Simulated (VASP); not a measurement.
Set up this calculation in VASP 6.6.1, as the native input.

```
Task                    : single point
Functional              : LDA
Potentials or basis     : VASP PAW LDA potentials, release 64 (K_sv, Au, F)
Cutoff                  : 520 eV
k mesh                  : 6 × 6 × 6
Occupations             : methfessel-paxton, width 0.1 eV
Spin                    : no spin polarisation
Dipole correction       : no
k mesh for the DOS      : 9 × 9 × 9
Occupations for the DOS : tetrahedron
Further INCAR settings  : ALGO = Normal; EDIFF = 1e-06
```

KAuF3:

```xyz
5
Lattice="4.4844 0.0000 0.0000 0.0000 4.4844 0.0000 0.0000 0.0000 4.4844" Properties=species:S:1:pos:R:3 pbc="T T T"
K     2.2422    2.2422    2.2422
Au    0.0000    0.0000    0.0000
F     2.2422    0.0000    0.0000
F     0.0000    0.0000    2.2422
F     0.0000    2.2422    0.0000
```

One way to write it, as run:

POSCAR

```
KAuF3
1.0
    4.4844000000      0.0000000000      0.0000000000
    0.0000000000      4.4844000000      0.0000000000
    0.0000000000      0.0000000000      4.4844000000
K Au F
1 1 3
Direct
    0.5000000000      0.5000000000      0.5000000000
    0.0000000000      0.0000000000      0.0000000000
    0.5000000000      0.0000000000      0.0000000000
    0.0000000000      0.0000000000      0.5000000000
    0.0000000000      0.5000000000      0.0000000000
```

INCAR.step1

```
PREC = Accurate
ENCUT = 520
EDIFF = 1E-6
ISMEAR = 1
SIGMA = 0.1
LREAL = False
LASPH = True
NELM = 120
ALGO = Normal
ISIF = 2
LWAVE = False
LCHARG = True
LMAXMIX = 4
NBANDS = 28
GGA_COMPAT = False
NEDOS = 2001
LORBIT = 11
```

KPOINTS.step1

```
Automatic mesh
0
Gamma
  6 6 6
```

INCAR.step2

```
PREC = Accurate
ENCUT = 520
EDIFF = 1E-6
ISMEAR = -5
SIGMA = 0.1
LREAL = False
LASPH = True
NELM = 120
ALGO = Normal
ISIF = 2
LWAVE = False
LCHARG = False
LMAXMIX = 4
LORBIT = 11
NEDOS = 2001
ICHARG = 11
GGA_COMPAT = False
```

KPOINTS.step2

```
Automatic mesh
0
Gamma
  9 9 9
```

Potentials or basis: VASP PAW LDA potentials, release 64 (K_sv, Au, F).

Run with:

```console
$ cat potpaw_LDA.64/K_sv/POTCAR potpaw_LDA.64/Au/POTCAR potpaw_LDA.64/F/POTCAR > POTCAR
$ cp INCAR.step1 INCAR
$ cp KPOINTS.step1 KPOINTS
$ mpirun -np 1 vasp_std > vasp.out
$ cp INCAR.step2 INCAR
$ cp KPOINTS.step2 KPOINTS
$ mpirun -np 1 vasp_std > vasp.out
```

Results of the run:

```
Valence electrons inside the program's atomic spheres : K 7.51; Au 9.33; F 5.99
```

Caveat: an odd number of electrons without spin polarisation forces a metal; a magnetic or distorted state may lie lower.

Wall time 71 s on 1 thread of Intel(R) Xeon(R) Platinum 8259CL CPU @ 2.50GHz (Skylake/Cascade Lake), with other jobs on the host, peak memory 0.21 GiB.
